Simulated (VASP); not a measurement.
# Au (P6_3/mmc) in VASP: single point with r2SCAN

Aim: the single point of Au with r2SCAN.

Program: VASP 6.6.1. These are calculated values, not measurements. Logs are shortened: lines on timing, memory, paths and dates and some standing lists are left out, and cuts for length are marked.

## 1. The cell of the first run

The structure is hexagonal, space group P6_3/mmc (No. 194). The conventional cell has a = 2.836 Å, b = 2.836 Å, c = 4.698 Å, α = 90.00°, β = 90.00°, γ = 120.00°. Au (site symmetry -6m2) has 12 Au at 2.84 to 2.86 Å within 3.7 Å.

This isn't the form of Au at room conditions, which is fcc.

## 2. Single point, r2SCAN (strained)

POSCAR

```
Au
1.0
    2.8355024458      0.0000000000      0.0000000000
   -1.4177512229      2.4556171506      0.0000000000
    0.0000000000      0.0000000000      4.6982688000
Au
2
Direct
    0.3333333333      0.6666666667      0.7500000000
    0.6666666667      0.3333333333      0.2500000000
```

INCAR.step1

```
PREC     = Accurate       # precision mode
ENCUT    = 520            # plane-wave cutoff, eV
ISMEAR   = 0              # smearing method
SIGMA    = 0.1            # smearing width, eV
LREAL    = F              # projectors in reciprocal space
LASPH    = T              # aspherical terms in the spheres
NELM     = 80             # most SCF steps
NBANDS   = 18             # bands
GGA      = PE             # functional
ALGO     = Normal         # electronic algorithm
EDIFF    = 1E-4           # SCF threshold, eV
LWAVE    = T              # write WAVECAR
LCHARG   = F              # write CHGCAR
```

INCAR.step2

```
PREC     = Accurate       # precision mode
ENCUT    = 520            # plane-wave cutoff, eV
EDIFF    = 1E-6           # SCF threshold, eV
ISMEAR   = 0              # smearing method
SIGMA    = 0.1            # smearing width, eV
LREAL    = F              # projectors in reciprocal space
LASPH    = T              # aspherical terms in the spheres
NELM     = 80             # most SCF steps
ALGO     = Normal         # electronic algorithm
ISIF     = 2              # what is computed and relaxed
LWAVE    = F              # write WAVECAR
LCHARG   = F              # write CHGCAR
METAGGA  = R2SCAN         # meta-GGA
LMIXTAU  = T            
NBANDS   = 18             # bands
ISTART   = 1
```

KPOINTS

```
Automatic mesh
0
Gamma
  18 18 10
```

Potentials or basis: VASP PAW PBE potentials, release 64 (Au).

Started as:

```bash
$ cat potpaw_PBE.64/Au/POTCAR > POTCAR
$ cp INCAR.step1 INCAR
$ mpirun -np 1 vasp_std > vasp.out
$ cp INCAR.step2 INCAR
$ mpirun -np 1 vasp_std > vasp.out
```

OUTCAR:

```text
PREC = Accurate
   ENCUT = 520
   EDIFF = 1E-6
   ISMEAR = 0
   LREAL = F
   LASPH = T
   NELM = 80
   ISIF = 2
   METAGGA = R2SCAN
   ISTART = 1

 ion  position               nearest neighbor table
   1  0.333  0.667  0.750-   2 2.86   2 2.86   2 2.86   2 2.86   2 2.86   2 2.86
   2  0.667  0.333  0.250-   1 2.86   1 2.86   1 2.86   1 2.86   1 2.86   1 2.86

  LATTYP: Found a hexagonal cell.
 ALAT       =     2.8355024458
 C/A-ratio  =     1.6569440125

  Lattice vectors:

 A1 = (   2.8355024458,   0.0000000000,   0.0000000000)
 A2 = (  -1.4177512229,   2.4556171506,   0.0000000000)
 A3 = (   0.0000000000,   0.0000000000,   4.6982688000)

Analysis of symmetry for initial positions (statically):
=====================================================================
 Subroutine PRICEL returns:
 Original cell was already a primitive cell.

 Routine SETGRP: Setting up the symmetry group for a
 hexagonal supercell.

 Subroutine GETGRP returns: Found 24 space group operations
 (whereof 12 operations were pure point group operations)
 out of a pool of 24 trial point group operations.

The static configuration has the point symmetry D_3d.
 The point group associated with its full space group is D_6h.

Analysis of symmetry for dynamics (positions and initial velocities):
=====================================================================
 Subroutine PRICEL returns:
 Original cell was already a primitive cell.

 Routine SETGRP: Setting up the symmetry group for a
 hexagonal supercell.

 Subroutine GETGRP returns: Found 24 space group operations
 (whereof 12 operations were pure point group operations)
 out of a pool of 24 trial point group operations.

The dynamic configuration has the point symmetry D_3d.
 The point group associated with its full space group is D_6h.

 Subroutine INISYM returns: Found 24 space group operations
 (whereof 12 operations are pure point group operations),
 and found     1 'primitive' translations

----------------------------------------------------------------------------------------

                                     Primitive cell

  volume of cell :      32.7136

  direct lattice vectors                    reciprocal lattice vectors
     2.835502446  0.000000000  0.000000000     0.352671182  0.203614802  0.000000000
    -1.417751223  2.455617151  0.000000000     0.000000000  0.407229604  0.000000000
     0.000000000  0.000000000  4.698268800     0.000000000  0.000000000  0.212844357

  length of vectors
     2.835502446  2.835502446  4.698268800     0.407229604  0.407229604  0.212844357

  position of ions in fractional coordinates (direct lattice)
     0.333333333  0.666666667  0.750000000
     0.666666667  0.333333333  0.250000000

  ion indices of the primitive-cell ions
   primitive index   ion index
                 1           1
                 2           2

----------------------------------------------------------------------------------------

 KPOINTS: Automatic mesh

Automatic generation of k-mesh.
 Grid dimensions read from file:
 generate k-points for:   18   18   10

 Generating k-lattice:

  Cartesian coordinates                     Fractional coordinates (reciprocal lattice)
     0.019592843  0.011311933  0.000000000     0.055555556  0.000000000  0.000000000
     0.000000000  0.022623867  0.000000000     0.000000000  0.055555556  0.000000000
     0.000000000  0.000000000  0.021284436     0.000000000  0.000000000  0.100000000

  Length of vectors
     0.022623867  0.022623867  0.021284436

  Shift w.r.t. Gamma in fractional coordinates (k-lattice)
     0.000000000  0.000000000  0.000000000

 Subroutine IBZKPT returns following result:
 ===========================================

 Found    222 irreducible k-points:

 Following reciprocal coordinates:
            Coordinates               Weight
  0.000000  0.000000  0.000000      1.000000
  0.055556 -0.000000  0.000000      6.000000
  0.111111 -0.000000  0.000000      6.000000
  0.166667  0.000000  0.000000      6.000000
  0.222222  0.000000  0.000000      6.000000
  0.277778  0.000000  0.000000      6.000000
[... 16 lines left out ...]
  0.333333  0.111111  0.000000     12.000000
  0.388889  0.111111  0.000000     12.000000
 [... further k-points ...]
   k-points           NKPTS =    222   k-points in BZ     NKDIM =    222   number of bands    NBANDS=     18
   number of dos      NEDOS =    301   number of ions     NIONS =      2
   total plane-waves  NPLWV =  20736
   dimension x,y,z NGX =    24 NGY =   24 NGZ =   36
   dimension x,y,z NGXF=    48 NGYF=   48 NGZF=   72
   ions per type =               2
   NGX,Y,Z   is equivalent  to a cutoff of  14.07, 14.07, 12.74 a.u.
   NGXF,Y,Z  is equivalent  to a cutoff of  28.14, 28.14, 25.48 a.u.
 SYSTEM =  unknown system
   PREC   = accura    normal or accurate (medium, high low for compatibility)
   ISTART =      1    job   : 0-new  1-cont  2-samecut
   ICHARG =      0    charge: 1-file 2-atom 10-const
   ISPIN  =      1    spin polarized calculation?
   LNONCOLLINEAR =      F non collinear calculations
   LSORBIT =      F    spin-orbit coupling
   LASPH  =      T    aspherical Exc in radial PAW
   ENCUT  =  520.0 eV  38.22 Ry    6.18 a.u.   5.27  5.27  8.74*2*pi/ulx,y,z
   NELM   =     80;   NELMIN=  2; NELMDL=  0     # of ELM steps
   EDIFF  = 0.1E-05   stopping-criterion for ELM
   LREAL  =      F    real-space projection
   EDIFFG = 0.1E-04   stopping-criterion for IOM
   NSW    =      0    number of steps for IOM
   IBRION =     -1    ionic relax: 0-MD 1-quasi-New 2-CG
   NFREE  =      0    steps in history (QN), initial steepest desc. (CG)
   ISIF   =      2    stress and relaxation
   ISYM   =      2    0-nonsym 1-usesym 2-fastsym
   POTIM  = 0.5000    time-step for ionic-motion
   TEBEG  =    0.0;   TEEND  =   0.0 temperature during run
   PSTRESS=    0.0 pullay stress
   NELECT =      22.0000    total number of electrons
   NUPDOWN=      -1.0000    fix difference up-down
   EMIN   =  10.00;   EMAX   =-10.00  energy-range for DOS
   EFERMI =   0.00;   METHOD = LEGACY
   ISMEAR =     0;   SIGMA  =   0.10  broadening in eV -4-tet -1-fermi 0-gaus
   EFERMI_NEDOS =   21; number of points for ismear=-14 and -15
   IALGO  =     38    algorithm
   IMIX   =      4    mixing-type and parameters
     AMIX     =   0.40;   BMIX     =  1.00
     AMIX_MAG =   1.60;   BMIX_MAG =  1.00
  volume/ion in A,a.u.               =      16.36       110.38
  Fermi-wavevector in a.u.,A,eV,Ry     =   1.434298  2.710431 27.990071  2.057212
  Thomas-Fermi vector in A             =   2.553722
   LORBIT       =      0    0 simple, 1 ext, 2 COOP (PROOUT), +10 PAW based schemes
   METAGGA = R2SCAN    functional components
   LHFCALC =     F    Hartree Fock is set to
   AEXX    =    0.0000 exact exchange contribution
   IVDW    =     0    specifies the selected vdW correction
   LEPSILON=     F    determine dielectric tensor
   LRPA    =     F    only Hartree local field effects (RPA)
 non-spin polarized calculation
 Gauss-broadening in eV      SIGMA  =   0.10
  energy-cutoff  :      520.00
  volume of cell :       32.71
 maximum number of plane-waves:       896
 NGX is ok and might be reduce to    24

 number of electron      21.9999998 magnetization

 Free energy of the ion-electron system (eV)
  ---------------------------------------------------
  ext. energy  EPLUGINS =         0.00000000
  ---------------------------------------------------
  free energy    TOTEN  =      -101.07199922 eV

  energy without entropy =     -101.06815535  energy(sigma->0) =     -101.07007728

 E-fermi :   9.9869     XC(G=0): -13.9221

 val. band max:        9.9840502364   @ k =   0.4444   0.0556   0.2000
 cond. band min:       9.9901074140   @ k =   0.1111   0.1111   0.2000
 fundamental gap:      0.0060571776
 Fermi energy:         9.9868604648

 k-point     1 :       0.0000    0.0000    0.0000
  band No.  band energies     occupation
      1      -0.5334      2.00000
      2       1.9731      2.00000
      3       4.7249      2.00000
      4       4.9538      2.00000
      5       4.9538      2.00000
      6       5.3165      2.00000
[... 10 lines left out ...]
     17      29.5988      0.00000
     18      29.5988      0.00000

 k-point     2 :       0.0556   -0.0000    0.0000
  band No.  band energies     occupation
      1      -0.4285      2.00000
      2       2.0592      2.00000
      3       4.6592      2.00000
      4       5.0118      2.00000
      5       5.0253      2.00000
      6       5.2782      2.00000
[... 10 lines left out ...]
     17      29.0071      0.00000
     18      29.0525      0.00000

 k-point     3 :       0.1111   -0.0000    0.0000
  band No.  band energies     occupation
      1      -0.1210      2.00000
      2       2.3004      2.00000
      3       4.5096      2.00000
      4       5.0989      2.00000
      5       5.2358      2.00000
      6       5.2382      2.00000
[... 10 lines left out ...]
     17      27.7920      0.00000
     18      28.9985      0.00000

 k-point     4 :       0.1667    0.0000    0.0000
  band No.  band energies     occupation
      1       0.3643      2.00000
      2       2.6315      2.00000
      3       4.3541      2.00000
      4       4.9802      2.00000
      5       5.1268      2.00000
      6       5.4676      2.00000
[... 375 lines left out ...]
      4       4.5108      2.00000
      5       4.8773      2.00000
      6       5.1020      2.00000
[... 10 lines left out ...]
     17      24.9179      0.00000
     18      26.6936      0.00000

 k-point    23 :       0.3333    0.1111    0.0000
  band No.  band energies     occupation
      1       2.6967      2.00000
      2       2.8997      2.00000
      3       3.3107      2.00000
      4       4.8183      2.00000
      5       4.9509      2.00000
      6       5.3489      2.00000
[... 10 lines left out ...]
     17      24.0013      0.00000
     18      25.9859      0.00000

 k-point    24 :       0.3889    0.1111    0.0000
  band No.  band energies     occupation
      1       2.7659      2.00000
      2       2.8186      2.00000
      3       3.1388      2.00000
      4       4.8029      2.00000
      5       5.2059      2.00000
      6       5.3538      2.00000
[... 10 lines left out ...]
     17      23.1878      0.00000
     18      25.5588      0.00000

 [... further k-points ...]
[... 5 lines left out ...]
  --------------------------------------------------------------------------------------
  -------------------------------------------------------------------------------------
  Total        2.8022259      2.8022259      2.8936661      0.0000000      0.0000000      0.0000000
  in kB      137.2414130    137.2414130    141.7197735      0.0000000      0.0000000      0.0000000
  external PRESSURE =     138.7341998 kB  Pullay stress =       0.0000000 kB

 VOLUME and BASIS-vectors are now :
 -----------------------------------------------------------------------------
  energy-cutoff  :      520.00
  volume of cell :       32.71
      direct lattice vectors                 reciprocal lattice vectors
     2.835502446  0.000000000  0.000000000     0.352671182  0.203614802  0.000000000
    -1.417751223  2.455617151  0.000000000     0.000000000  0.407229604  0.000000000
     0.000000000  0.000000000  4.698268800     0.000000000  0.000000000  0.212844357

 POSITION                                       TOTAL-FORCE (eV/Angst)
 -----------------------------------------------------------------------------------
     -0.00000      1.63708      3.52370         0.000000     -0.000000      0.000000
      1.41775      0.81854      1.17457        -0.000000      0.000000      0.000000
 -----------------------------------------------------------------------------------
    total drift:                                0.000000     -0.000000      0.000000

  FREE ENERGIE OF THE ION-ELECTRON SYSTEM (eV)
  ---------------------------------------------------
  free  energy   TOTEN  =      -101.0719992154 eV

  energy  without entropy=     -101.0681553453  energy(sigma->0) =     -101.07007728
```

Wall time 5.8 min (1 thread of Intel Xeon Platinum 8488C (Sapphire Rapids), shared host); peak memory 0.24 GiB.

What came out:

```
Free energy            : -101.0720 eV
Pressure               : 13.9 GPa
Band gap on the k mesh : zero (bands 11 and 12 overlap by 7.70 eV)
```

Stress tensor (GPa, compression positive):
```
13.72  0.00  0.00
 0.00 13.72  0.00
 0.00  0.00 14.17
```

Levels at points of the mesh, in eV from the Fermi level:
| k point | band 9 | band 10 | band 11 | band 12 | band 13 | band 14 |
| --- | --- | --- | --- | --- | --- | --- |
| (0.00, 0.00, 0.00) | -4.01 | -2.42 | -2.42 | -1.07 | 3.20 | 15.37 |
| (0.50, 0.00, 0.00) | -2.11 | -1.89 | 0.42 | 1.71 | 6.32 | 7.93 |
| (0.00, 0.00, 0.50) | -2.93 | -2.93 | -2.93 | -2.93 | 11.79 | 11.79 |
| (0.50, 0.00, 0.50) | -1.97 | -1.97 | 0.50 | 0.50 | 4.39 | 4.39 |

Caveat: the cell differs from its parent crystal (strained); the cell stands under pressure; the PAW data sets were made with another functional, which shifts forces and pressure a little; spin-orbit coupling is left out, which moves the levels of the heavy elements.
